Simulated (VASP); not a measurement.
A run of VASP 6.6.1:

The input INCAR:

```
ALGO = Normal ; EDIFF = 1E-7
ENCUT = 520 ; GGA = PE
ISIF = 2 ; ISMEAR = 0
ISYM = 0 ; IVDW = 12
KPAR = 4 ; LASPH = T
LCHARG = F ; LREAL = Auto
LWAVE = F ; NBANDS = 129
NELECT = 220.0 ; NELM = 60
PREC = Accurate ; SIGMA = 0.01
```

The input KPOINTS:

```
k-points
0
Gamma
  3 3 3
```

POSCAR

```
Sn9O16
1.0
   -4.8271903445     -4.8271903445      0.0000000000
   -4.8271903445      4.8271903445      0.0000000000
    4.8271903445      0.0000000000     -6.4763045098
Sn O
9 16
Direct
    0.1282259270      0.6154383909      0.2452707701
    0.9026607619      0.3883351975      0.7490086835
    0.6317322544      0.1194744723      0.2526886158
    0.2777061018      0.8385342666      0.7490116378
    0.7418689816      0.7084862685      0.4729028632
    0.4978156616      0.5226733109      0.0033636200
    0.2432539840      0.2682496735      0.4946480845
    1.0178165999      0.9842365833      0.0251722427
    0.5991929729      1.0803409404      0.7488166120
    0.1075224956      0.9302848088      0.2741219206
    0.8929669116      0.6865397424      0.7489531338
    0.5824396846      0.4055613769      0.2240159634
    0.3301442059      0.2061295617      0.7491038280
    0.1636451619      0.3129663506      0.2444217743
    0.8993323083      0.0603032555      0.7489841857
    0.6680950816      0.8177727256      0.2534989609
    0.4026160724      0.5714648345      0.7489950883
    0.4578800070      0.7634651552      0.4936265224
    0.1968223704      0.5307876122      0.0052765429
    0.9403990637      0.2743808248      0.4926707929
    0.7133051633      0.0195170064      0.0044413910
    0.0249985363      0.6633816435      0.4576351061
    0.7919368245      0.4401592348     -0.0275955082
    0.5684348553      0.2166747355      0.5257752246
    0.3162502098     -0.0450894332      0.0403478640
```

Potentials or basis: VASP PAW PBE potentials, release 64 (Sn_d, O).

Command:

```console
$ cat potpaw_PBE.64/Sn_d/POTCAR potpaw_PBE.64/O/POTCAR > POTCAR
$ mpirun -np 4 vasp_std > vasp.out
```

Hardware: 4 MPI ranks on Intel(R) Xeon(R) Platinum 8259CL CPU @ 2.50GHz (Skylake/Cascade Lake), with other jobs on the host.

Estimate the wall time of this run.

Run time: 11 min on 4 MPI ranks on Intel(R) Xeon(R) Platinum 8259CL CPU @ 2.50GHz (Skylake/Cascade Lake), with other jobs on the host, peak memory 0.62 GiB a rank. Counts: scf iterations 19, k points 14.
